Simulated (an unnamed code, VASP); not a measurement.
Y in VASP and in the unnamed code

Contents of INCAR:

```
ALGO     = Normal         # electronic algorithm
EDIFF    = 1E-6           # SCF threshold, eV
ENCUT    = 520            # plane-wave cutoff, eV
GGA      = CA             # functional
ISIF     = 2              # what is computed and relaxed
ISMEAR   = -1             # smearing method
LASPH    = T              # aspherical terms in the spheres
LCHARG   = F              # write CHGCAR
LREAL    = F              # projectors in reciprocal space
LWAVE    = F              # write WAVECAR
NBANDS   = 18             # bands
NELM     = 60             # most SCF steps
PREC     = Accurate       # precision mode
SIGMA    = 0.08           # smearing width, eV
```

Contents of KPOINTS:

```
k-points
0
Gamma
  12 12 7
```

POSCAR

```
Y
1.0
    3.6514992371      0.0365149924      0.0365149924
   -1.7941267075      3.1440336050      0.0133654148
    0.0574740000      0.0574740000      5.7474000000
Y
2
Direct
    0.3333333333      0.6666666667      0.2500000000
    0.6666666667      0.3333333333      0.7500000000
```

Input for the unnamed code:

```yaml
crystal:
  lattice:
    - [3.6514992371, 0.0365149924, 0.0365149924]
    - [-1.7941267075, 3.144033605, 0.0133654148]
    - [0.057474, 0.057474, 5.7474]
  atoms:
    - { symbol: "Y", position: [0.3333333333, 0.6666666667, 0.25] }
    - { symbol: "Y", position: [0.6666666667, 0.3333333333, 0.75] }
kpoints:
  mp_grid: { grid: [12, 12, 7] }
  band_path:
    path:
      - [0.0, 0.0, 0.0]
      - [0.0, -0.5, 0.0]
      - [0.0, 0.0, 0.5]
      - [0.0, 0.0, 0.0]
      - [-0.5, 0.0, 0.0]
      - [-0.5, 0.5, -0.5]
      - [0.0, 0.0, 0.0]
      - [-0.5, 0.0, -0.5]
      - [-0.5, 0.5, 0.0]
    npoints: 5
scf:
  occupations: { method: fermi_dirac, width: 0.08 }
hamiltonian:
  xc: lda
  pseudopotentials: { kind: all_electron, lapw: { basis_error: 0.00025 } }
output:
  forces: true
  stress: true
  eigenvalues: true
```

Change from the starting cell: equal xy, yz and zx shear strains of +2 %.

Alike in both runs: task single point; functional LDA; k mesh 12 × 12 × 7; occupations fermi-dirac, width 0.08 eV; no spin polarisation.

|  | VASP | unnamed code |
| --- | --- | --- |
| version | VASP 6.6.1 | unnamed code |
| potentials or method | VASP PAW LDA potentials, release 64 (Y_sv), cutoff 520 eV | all-electron LAPW, scalar-relativistic |

```csv
,VASP,unnamed code,unnamed code less VASP
pressure (GPa),-4.0,-3.9,+0.09
"traceless stress, the component that is largest in VASP (GPa)",-0.53,-0.53,-0.002
rms of the force components (eV/Å),0.011,0.011,+0.0001
```

LDA's correlation is that of Perdew and Zunger in VASP and of Perdew and Wang (1992) in the unnamed code. Atom by atom the forces differ by 0.000 eV/Å (rms over components). The unnamed code ran all-electron here, and VASP with PAW potentials.

Time and hardware:

|  | VASP | unnamed code |
| --- | --- | --- |
| wall time | not given | 52 s |
| run on | 1 core | 1 thread |
| processor | Intel Xeon 6975P-C (Granite Rapids) | Intel Xeon 6975P-C (Granite Rapids) |
| launch command | `mpirun -np 1 vasp_std > vasp.out` | `dft run input.yaml --threads 1 --pin off --max-ram 3072MiB --backend cpu --events-out ev --progress --plain --runs-dir out` |

Each time is that of a single run on a shared host, so it is rough. A time includes anything else that the run computed. The unnamed code was a development build.
